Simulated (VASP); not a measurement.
# BPd4 (Im-3m) in VASP: single point with PBE

Aim: the single point of BPd4 with PBE.

Everything below comes from runs of VASP 6.6.1. Logs are shortened: lines on timing, memory, paths and dates and some standing lists are left out, and cuts for length are marked.

**1. The cell of the first run**

Symmetry: Im-3m, No. 229, cubic system. The conventional cell has a = 5.312 Å, b = 5.312 Å, c = 5.312 Å, α = 90.00°, β = 90.00°, γ = 90.00°. Within 3.0 Å of B (site symmetry m-3m) lie 8 Pd at 2.30 Å. Pd (site symmetry -3m) has 2 B at 2.30 Å and 6 Pd at 2.66 Å within 3.0 Å.

The cell was generated, and may not be a known phase.

**2. Single point, PBE, collinear spin**

INCAR reads:

```
PREC = Accurate
ENCUT = 500
EDIFF = 1E-6
ISMEAR = 0
SIGMA = 0.1
LREAL = False
LASPH = True
NELM = 200
ALGO = Normal
ISIF = 2
LWAVE = False
LCHARG = True
ISPIN = 2
MAGMOM = 0 1 1 1 1
LORBIT = 11
LMAXMIX = 4
GGA = PE
LELF = True
LVHAR = True
NBANDS = 34
GGA_COMPAT = False
```

KPOINTS reads:

```
Automatic mesh
0
Gamma
  4 4 4
```

POSCAR reads:

```
BPd4
1.0
   -2.6560983935      2.6560983935      2.6560983935
    2.6560983935     -2.6560983935      2.6560983935
    2.6560983935      2.6560983935     -2.6560983935
B Pd
1 4
Direct
    0.0000000000      0.0000000000      0.0000000000
    0.5000000000      0.5000000000      0.5000000000
    0.0000000000      0.0000000000      0.5000000000
    0.0000000000      0.5000000000      0.0000000000
    0.5000000000      0.0000000000      0.0000000000
```

Potentials or basis: VASP PAW PBE potentials, release 64 (B, Pd).

Started as:

```
$ cat potpaw_PBE.64/B/POTCAR potpaw_PBE.64/Pd/POTCAR > POTCAR
$ mpirun -np 1 vasp_std > vasp.out
```

OUTCAR:

```text
PREC = Accurate
   ENCUT = 500
   EDIFF = 1E-6
   ISMEAR = 0
   LREAL = False
   LASPH = True
   NELM = 200
   ISIF = 2
   ISPIN = 2
   LORBIT = 11
   GGA = PE

 ion  position               nearest neighbor table
   1  0.000  0.000  0.000-   2 2.30   3 2.30   4 2.30   5 2.30   3 2.30   4 2.30   5 2.30   2 2.30

   2  0.500  0.500  0.500-   1 2.30   1 2.30   4 2.66   5 2.66   5 2.66   4 2.66   3 2.66   3 2.66

   3  0.000  0.000  0.500-   1 2.30   1 2.30   4 2.66   5 2.66   2 2.66   4 2.66   5 2.66   2 2.66

   4  0.000  0.500  0.000-   1 2.30   1 2.30   3 2.66   5 2.66   2 2.66   3 2.66   2 2.66   5 2.66

   5  0.500  0.000  0.000-   1 2.30   1 2.30   3 2.66   4 2.66   2 2.66   2 2.66   3 2.66   4 2.66

  LATTYP: Found a body centered cubic cell.
 ALAT       =     5.3121967870

  Lattice vectors:

 A1 = (  -2.6560983935,   2.6560983935,   2.6560983935)
 A2 = (   2.6560983935,  -2.6560983935,   2.6560983935)
 A3 = (   2.6560983935,   2.6560983935,  -2.6560983935)

Analysis of symmetry for initial positions (statically):
=====================================================================
 Subroutine PRICEL returns:
 Original cell was already a primitive cell.

 Routine SETGRP: Setting up the symmetry group for a
 body centered cubic supercell.

 Subroutine GETGRP returns: Found 48 space group operations
 (whereof 48 operations were pure point group operations)
 out of a pool of 48 trial point group operations.

The static configuration has the point symmetry O_h .

Analysis of symmetry for dynamics (positions and initial velocities):
=====================================================================
 Subroutine PRICEL returns:
 Original cell was already a primitive cell.

 Routine SETGRP: Setting up the symmetry group for a
 body centered cubic supercell.

 Subroutine GETGRP returns: Found 48 space group operations
 (whereof 48 operations were pure point group operations)
 out of a pool of 48 trial point group operations.

The dynamic configuration has the point symmetry O_h .

Analysis of structural, dynamic, and magnetic symmetry:
=====================================================================
 Subroutine PRICEL returns:
 Original cell was already a primitive cell.

 Routine SETGRP: Setting up the symmetry group for a
 body centered cubic supercell.

 Subroutine GETGRP returns: Found 48 space group operations
 (whereof 48 operations were pure point group operations)
 out of a pool of 48 trial point group operations.

The overall configuration has the point symmetry O_h .

 Subroutine INISYM returns: Found 48 space group operations
 (whereof 48 operations are pure point group operations),
 and found     1 'primitive' translations

----------------------------------------------------------------------------------------

                                     Primitive cell

  volume of cell :      74.9536

  direct lattice vectors                    reciprocal lattice vectors
    -2.656098394  2.656098394  2.656098394     0.000000000  0.188246038  0.188246038
     2.656098394 -2.656098394  2.656098394     0.188246038  0.000000000  0.188246038
     2.656098394  2.656098394 -2.656098394     0.188246038  0.188246038  0.000000000

  length of vectors
     4.600497367  4.600497367  4.600497367     0.266220100  0.266220100  0.266220100

  position of ions in fractional coordinates (direct lattice)
     0.000000000  0.000000000  0.000000000
     0.500000000  0.500000000  0.500000000
     0.000000000  0.000000000  0.500000000
     0.000000000  0.500000000  0.000000000
     0.500000000  0.000000000  0.000000000

  ion indices of the primitive-cell ions
   primitive index   ion index
                 1           1
                 2           2
                 3           3
                 4           4
                 5           5

[... 26 lines left out ...]
 Following reciprocal coordinates:
            Coordinates               Weight
  0.000000  0.000000  0.000000      1.000000
  0.250000  0.000000  0.000000     12.000000
  0.500000  0.000000  0.000000      6.000000
  0.250000  0.250000  0.000000     24.000000
  0.250000  0.250000  0.250000      2.000000
 -0.250000  0.250000  0.250000      6.000000
  0.500000  0.500000  0.250000     12.000000
  0.500000  0.500000  0.500000      1.000000
   k-points           NKPTS =      8   k-points in BZ     NKDIM =      8   number of bands    NBANDS=     34
   number of dos      NEDOS =    301   number of ions     NIONS =      5
   total plane-waves  NPLWV =  46656
   dimension x,y,z NGX =    36 NGY =   36 NGZ =   36
   dimension x,y,z NGXF=    72 NGYF=   72 NGZF=   72
   ions per type =               1   4
   NGX,Y,Z   is equivalent  to a cutoff of  13.01, 13.01, 13.01 a.u.
   NGXF,Y,Z  is equivalent  to a cutoff of  26.02, 26.02, 26.02 a.u.
 SYSTEM =  unknown system
   PREC   = accura    normal or accurate (medium, high low for compatibility)
   ISTART =      0    job   : 0-new  1-cont  2-samecut
   ICHARG =      2    charge: 1-file 2-atom 10-const
   ISPIN  =      2    spin polarized calculation?
   LNONCOLLINEAR =      F non collinear calculations
   LSORBIT =      F    spin-orbit coupling
   LASPH  =      T    aspherical Exc in radial PAW
   ENCUT  =  500.0 eV  36.75 Ry    6.06 a.u.   8.39  8.39  8.39*2*pi/ulx,y,z
   NELM   =    200;   NELMIN=  2; NELMDL= -5     # of ELM steps
   EDIFF  = 0.1E-05   stopping-criterion for ELM
   LREAL  =      F    real-space projection
   EDIFFG = 0.1E-04   stopping-criterion for IOM
   NSW    =      0    number of steps for IOM
   IBRION =     -1    ionic relax: 0-MD 1-quasi-New 2-CG
   NFREE  =      0    steps in history (QN), initial steepest desc. (CG)
   ISIF   =      2    stress and relaxation
   ISYM   =      2    0-nonsym 1-usesym 2-fastsym
   POTIM  = 0.5000    time-step for ionic-motion
   TEBEG  =    0.0;   TEEND  =   0.0 temperature during run
   PSTRESS=    0.0 pullay stress
   NELECT =      43.0000    total number of electrons
   NUPDOWN=      -1.0000    fix difference up-down
   EMIN   =  10.00;   EMAX   =-10.00  energy-range for DOS
   EFERMI =   0.00;   METHOD = LEGACY
   ISMEAR =     0;   SIGMA  =   0.10  broadening in eV -4-tet -1-fermi 0-gaus
   EFERMI_NEDOS =   21; number of points for ismear=-14 and -15
   IALGO  =     38    algorithm
   IMIX   =      4    mixing-type and parameters
     AMIX     =   0.40;   BMIX     =  1.00
     AMIX_MAG =   1.60;   BMIX_MAG =  1.00
  volume/ion in A,a.u.               =      14.99       101.16
  Fermi-wavevector in a.u.,A,eV,Ry     =   1.360296  2.570587 25.176300  1.850406
  Thomas-Fermi vector in A             =   2.486971
   LORBIT       =     11    0 simple, 1 ext, 2 COOP (PROOUT), +10 PAW based schemes
   GGA     = PE    functional components
   LHFCALC =     F    Hartree Fock is set to
   AEXX    =    0.0000 exact exchange contribution
   IVDW    =     0    specifies the selected vdW correction
   LEPSILON=     F    determine dielectric tensor
   LRPA    =     F    only Hartree local field effects (RPA)
 spin polarized calculation
 Gauss-broadening in eV      SIGMA  =   0.10
  energy-cutoff  :      500.00
  volume of cell :       74.95
 maximum number of plane-waves:      1926
 NGX is ok and might be reduce to    36

 number of electron      43.0000008 magnetization      -0.0133405

 number of electron      43.0000008 magnetization       0.0009635

 Free energy of the ion-electron system (eV)
  ---------------------------------------------------
  ext. energy  EPLUGINS =         0.00000000
  ---------------------------------------------------
  free energy    TOTEN  =       -26.91312457 eV

  energy without entropy =      -26.88609372  energy(sigma->0) =      -26.89960915

 E-fermi :   7.5236     XC(G=0): -12.1826

 val. band max:        7.4926006766   @ k =   0.2500   0.0000   0.0000
 cond. band min:       7.5404598605   @ k =   0.5000   0.5000   0.5000
 fundamental gap:      0.0478591839
 Fermi energy:         7.5236357788

 spin component 1

 k-point     1 :       0.0000    0.0000    0.0000
  band No.  band energies     occupation
      1      -1.7035      1.00000
      2       2.5345      1.00000
      3       2.8862      1.00000
      4       2.8862      1.00000
      5       3.2876      1.00000
      6       3.2876      1.00000
[... 277 lines left out ...]
     32      17.8923      0.00000
     33      17.8923      0.00000
 Fermi energy:         7.5236357788

 spin component 2

 k-point     1 :       0.0000    0.0000    0.0000
  band No.  band energies     occupation
      1      -1.7035      1.00000
      2       2.5345      1.00000
      3       2.8863      1.00000
      4       2.8863      1.00000
      5       3.2877      1.00000
      6       3.2877      1.00000
[... 277 lines left out ...]
     32      17.8923      0.00000
     33      17.8923      0.00000
 [bands above 33 left out]

------------------------ aborting loop because EDIFF is reached ----------------------------------------

  FORCE on cell =-STRESS in cart. coord.  units (eV):
  Direction    XX          YY          ZZ          XY          YZ          ZX
  --------------------------------------------------------------------------------------
  -------------------------------------------------------------------------------------
  Total       -0.1624882     -0.1624882     -0.1624882     -0.0000000      0.0000000      0.0000000
  in kB       -3.4732807     -3.4732807     -3.4732807     -0.0000000      0.0000000      0.0000000
  external PRESSURE =      -3.4732807 kB  Pullay stress =       0.0000000 kB

 VOLUME and BASIS-vectors are now :
 -----------------------------------------------------------------------------
  energy-cutoff  :      500.00
  volume of cell :       74.95
      direct lattice vectors                 reciprocal lattice vectors
    -2.656098394  2.656098394  2.656098394     0.000000000  0.188246038  0.188246038
     2.656098394 -2.656098394  2.656098394     0.188246038  0.000000000  0.188246038
     2.656098394  2.656098394 -2.656098394     0.188246038  0.188246038  0.000000000

 POSITION                                       TOTAL-FORCE (eV/Angst)
 -----------------------------------------------------------------------------------
      0.00000      0.00000      0.00000        -0.000000      0.000000     -0.000000
      1.32805      1.32805      1.32805        -0.000000     -0.000000     -0.000000
      1.32805      1.32805     -1.32805         0.000000      0.000000     -0.000000
      1.32805     -1.32805      1.32805        -0.000000     -0.000000      0.000000
     -1.32805      1.32805      1.32805         0.000000      0.000000      0.000000
 -----------------------------------------------------------------------------------
    total drift:                                0.000000     -0.000000      0.000000

  FREE ENERGIE OF THE ION-ELECTRON SYSTEM (eV)
  ---------------------------------------------------
  free  energy   TOTEN  =       -26.9131245716 eV

  energy  without entropy=      -26.8860937239  energy(sigma->0) =      -26.89960915

 total charge

# of ion       s       p       d       tot
------------------------------------------
    1        0.701   0.945   0.000   1.646
    2        0.497   0.463   8.522   9.482
    3        0.497   0.463   8.522   9.482
    4        0.497   0.463   8.522   9.482
    5        0.497   0.463   8.522   9.482
--------------------------------------------------
tot          2.688   2.798  34.086  39.572

 magnetization (x)

# of ion       s       p       d       tot
------------------------------------------
    1       -0.000  -0.000   0.000  -0.000
    2        0.000   0.000   0.000   0.000
    3        0.000   0.000   0.000   0.000
    4        0.000   0.000   0.000   0.000
    5        0.000   0.000   0.000   0.000
--------------------------------------------------
tot          0.000   0.000   0.000   0.000
```

Run time: 60 s. Hardware: 1 thread of Intel Xeon 8481C, shared host; peak memory 0.24 GiB.

What came out:

```
Free energy                                           : -26.9131 eV
Pressure                                              : -0.3 GPa
Net moment                                            : 0.00 μB per cell
Valence electrons inside the program's atomic spheres : B 1.65; Pd 9.48
```

Caveat: the k points lie up to 0.42 Å⁻¹ apart.
